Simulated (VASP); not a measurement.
Set up this calculation in VASP 6.6.1, as the native input.

* Task: single point
* Functional: LDA
* Potentials or basis: VASP PAW LDA potentials, release 64 (Ca_sv, Al, Si, H)
* Cutoff: 500 eV
* k mesh: 9 × 9 × 8
* Occupations: gaussian, width 0.03 eV
* Spin: no spin polarisation
* Dipole correction: no
* Further INCAR settings: ALGO = Normal; EDIFF = 1e-06; NBANDS = 17

The structure of CaAlSiH lies in POSCAR:

```
CaAlSiH
1.0
    3.9873150643      0.0000000000      0.0000000000
   -1.9936575322      3.4531161385      0.0000000000
    0.0000000000      0.0000000000      4.3461384164
Ca Al Si H
1 1 1 1
Direct
    1.0000000000      0.0000000000      0.0034113633
    0.6666666667      0.3333333333      0.4627262319
    0.3333333333      0.6666666667      0.5724923255
    0.6666666667      0.3333333333      0.0700652661
```

This cell differs from its parent crystal: atoms displaced along a vibrational mode, the cell strained.

The input as run:

INCAR

```
PREC = Accurate
ENCUT = 500
EDIFF = 1E-6
ISMEAR = 0
SIGMA = 0.03
LREAL = F
LASPH = T
NELM = 120
ALGO = Normal
ISIF = 2
LWAVE = F
LCHARG = F
GGA = CA
NBANDS = 17
GGA_COMPAT = F
```

KPOINTS

```
regular mesh
0
Gamma
  9 9 8
```

Potentials or basis: VASP PAW LDA potentials, release 64 (Ca_sv, Al, Si, H).

Run with:

```sh
$ cat potpaw_LDA.64/Ca_sv/POTCAR potpaw_LDA.64/Al/POTCAR potpaw_LDA.64/Si/POTCAR potpaw_LDA.64/H/POTCAR > POTCAR
$ mpirun -np 1 vasp_std > vasp.out
```

It gave:

* Pressure: 6.7 GPa
* Largest force: 0.248 eV/Å
* Band gap on the k mesh: 0.09 eV (least direct gap 0.93 eV)

Caveat: the cell differs from its parent crystal (atoms displaced along a vibrational mode, the cell strained); the cell stands under pressure.

Wall time 100 s on 1 thread of Intel Xeon 8481C, with other jobs on the host, peak memory 0.22 GiB.
